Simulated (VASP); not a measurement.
## CoO: relaxation of shape and atoms at fixed volume with PBE

CoO:

```
Co O
1.0
    -1.45632    1.45632    2.05612
     1.45632   -1.45632    2.05612
     1.45632    1.45632   -2.05612
Co O
1 1
Cartesian
  0.0000 0.0000 0.0000
  0.0000 0.0000 2.0561
```

* Program: VASP 6.6.1
* Task: relaxation of shape and atoms at fixed volume
* Functional: PBE
* Potentials or basis: VASP PAW PBE potentials, release 64 (Co, O)
* Cutoff: 600 eV
* k mesh: 20 × 20 × 20
* Occupations: gaussian, width 0.1 eV
* Spin: collinear spin, ferromagnetic start
* Starting moments: [2.73, 0.35] μB
* Dipole correction: no
* Further INCAR settings: ALGO = Fast; EDIFF = 1e-07; IBRION = 2; EDIFFG = -0.01; NSW = 50; ISIF = 4

```json
{
  "Pressure after relaxing": "15.9 GPa",
  "Net moment": "2.44 μB per cell",
  "Site moments": "Co +2.21; O +0.20 μB",
  "Valence electrons inside the program's atomic spheres": "Co 8.01; O 5.02"
}
```

Stress tensor (GPa, compression positive):
```
15.85  0.00  0.00
 0.00 15.85  0.00
 0.00  0.00 16.07
```

Final structure:
```yaml
crystal:
  lattice:
    - [-1.45632, 1.45632, 2.05612]
    - [1.45632, -1.45632, 2.05612]
    - [1.45632, 1.45632, -2.05612]
  atoms:
    - { symbol: Co, position: [0.00000, 0.00000, 0.00000] }
    - { symbol: O, position: [0.50000, 0.50000, 0.00000] }
```

Levels at points of the mesh, in eV from the Fermi level:
Spin up:
```tsv
k point	band 6	band 7	band 8	band 9	band 10	band 11	band 12	band 13
(0.00, 0.00, 0.00)	-3.11	-3.00	-3.00	-2.98	1.60	17.17	19.02	19.02
(0.50, 0.00, 0.00)	-2.07	-1.51	0.50	0.51	5.31	10.35	14.16	14.20
(0.50, 0.50, 0.00)	-2.68	-1.98	-1.73	-1.73	6.66	10.46	12.27	16.98
(0.50, 0.50, 0.50)	-2.67	-1.98	-1.73	-1.73	6.66	10.48	12.25	16.98
```
Spin down:
```tsv
k point	band 3	band 4	band 5	band 6	band 7	band 8	band 9	band 10
(0.00, 0.00, 0.00)	-3.23	-3.23	-1.37	-1.37	-1.36	-0.14	-0.13	2.04
(0.50, 0.00, 0.00)	-5.52	-5.51	-0.21	-0.20	0.13	2.86	2.86	5.55
(0.50, 0.50, 0.00)	-4.59	-4.58	-2.71	0.10	0.11	0.42	1.08	7.41
(0.50, 0.50, 0.50)	-4.59	-4.59	-2.71	0.11	0.11	0.43	1.08	7.41
```

It took 3.1 min on 4 MPI ranks on Oxide Virtual Turin-like Processor, with other jobs on the host, peak memory 0.37 GiB a rank.

Caveat: a cell with one magnetic atom can't hold antiferromagnetic order, which such compounds often take; semilocal functionals often make such compounds metallic where correlation or magnetic order opens a gap, which also shifts bond lengths. With open d or f shells a metallic result of PBE can be an artefact of self-interaction; +U or a hybrid may open a gap.
